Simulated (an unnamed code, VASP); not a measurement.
Two plane-wave programs on TaBiO

```
Ta Bi O
1.0
     3.20111    0.00000    0.00000
    -1.60056    2.77225    0.00000
     0.00000    0.00000    6.77270
Ta Bi O
1 1 1
Direct
  0.33333 0.66667 0.06919
  0.00000 0.00000 0.70918
  0.66667 0.33333 0.22163
```

Change from the starting cell: species swapped into the TiSeS type (P3m1, No. 156).

Alike in both runs: functional PBE; k mesh 5 × 5 × 3; occupations gaussian, width 0.15 eV; no spin polarisation.

The unnamed code relaxed the structure, and its values are those at the end. VASP's run is a single point on that final structure, the one shown.

|  | VASP | unnamed code |
| --- | --- | --- |
| version | VASP 6.6.1 | unnamed code |
| potentials or method | VASP PAW PBE potentials, release 64 (Ta_pv, Bi_d, O), cutoff 600 eV | scalar-relativistic, plane waves, PAW |
| valence electrons in the cell | 32 | 34 |

The unnamed code gave:

| Quantity | Value |
| --- | --- |
| gap on the k mesh at the Fermi level (eV) | none |
| pressure (GPa) | 0.3 |
| rms of the force components (eV/Å) | 0.002 |

Estimate VASP's values.

gap on the k mesh at the Fermi level (eV): none; pressure (GPa): 0.4; rms of the force components (eV/Å): 0.019.

A gap of «none» marks a metal or a gap that the smearing closes. VASP's potentials hold 32 valence electrons a cell and the unnamed code's 34, so a difference there can come from the potentials and not from the codes.

The k mesh is coarse, so the values compare programs but aren't converged. Neither program's run includes spin-orbit coupling.

Cost of the runs:

- unnamed code: 26 s of wall time on 1 thread of an Arm Neoverse V2, started by `dft run input.yaml --threads 1 --pin off --max-ram 2560MiB --backend cpu --events-out ev --progress --plain --runs-dir out`.

Each run was timed once on a host shared with other jobs, which can slow it. The unnamed code's time covers its whole relaxation, of 12 steps. The unnamed code was a development build. These times show the scale of the cost.
